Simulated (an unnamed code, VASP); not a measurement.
# One calculation of LiSb2, two programs

```
Li Sb
1.0
     0.00000    2.76432    4.72298
     0.00000   -2.76432    4.72298
     4.87136    2.76432    0.00000
Li Sb
2 4
Direct
  0.00000 0.00000 0.00000
  0.25000 0.25000 0.50000
  0.66700 0.33300 0.66600
  0.33300 0.66700 0.33400
  0.58300 0.91700 0.83400
  0.91700 0.58300 0.16600
```

Alike in both runs: task relaxation of cell and atoms; functional RPBE; k mesh 4 × 4 × 4; occupations gaussian, width 0.1229 eV; no spin polarisation.

|  | VASP | unnamed code |
| --- | --- | --- |
| version | VASP 6.6.1 | unnamed code |
| potentials or method | VASP PAW PBE potentials, release 64 (Li_sv, Sb), cutoff 600 eV | PAW plane waves |
| valence electrons in the cell | 26 | 66 |

VASP gave:

```
gap on the k mesh at the Fermi level, each at its own relaxed structure (eV) : none
relaxed volume (Å³/atom)                                                     : 25.53
relaxed cell length with the largest relative difference (Å)                 : 6.038
```

Question: Estimate the unnamed code's values.

Answer: gap on the k mesh at the Fermi level, each at its own relaxed structure (eV): none; relaxed volume (Å³/atom): 25.65; relaxed cell length with the largest relative difference (Å): 6.064.

VASP's potentials were made for PBE, not for RPBE. A gap of «none» marks a metal or a gap that the smearing closes. VASP's potentials hold 26 valence electrons a cell and the unnamed code's 66, so a difference there can come from the potentials and not from the codes. The unnamed code's warnings: end state compared.

The k mesh is coarse, so the values compare programs but aren't converged. Spin-orbit coupling is off throughout. Noted on VASP's run: the cutoff is short for stress, so the pressure is rough; the volume moved by over 15 %.

Time and hardware:

|  | VASP | unnamed code |
| --- | --- | --- |
| wall time | not given | 78 s |
| run on | 1 core | 1 thread |
| processor | AMD EPYC 7R43 (Zen 3) | Arm Neoverse V1 |
| launch command | `mpirun -np 1 vasp_std > vasp.out` | `dft run input.yaml --threads 1 --pin off --max-ram 2560MiB --backend cpu --events-out ev --progress --plain --runs-dir out` |

Each time is that of a single run on a host shared with other jobs, which can slow it. The unnamed code's time covers its whole relaxation, of 12 steps. The unnamed code was a development build.
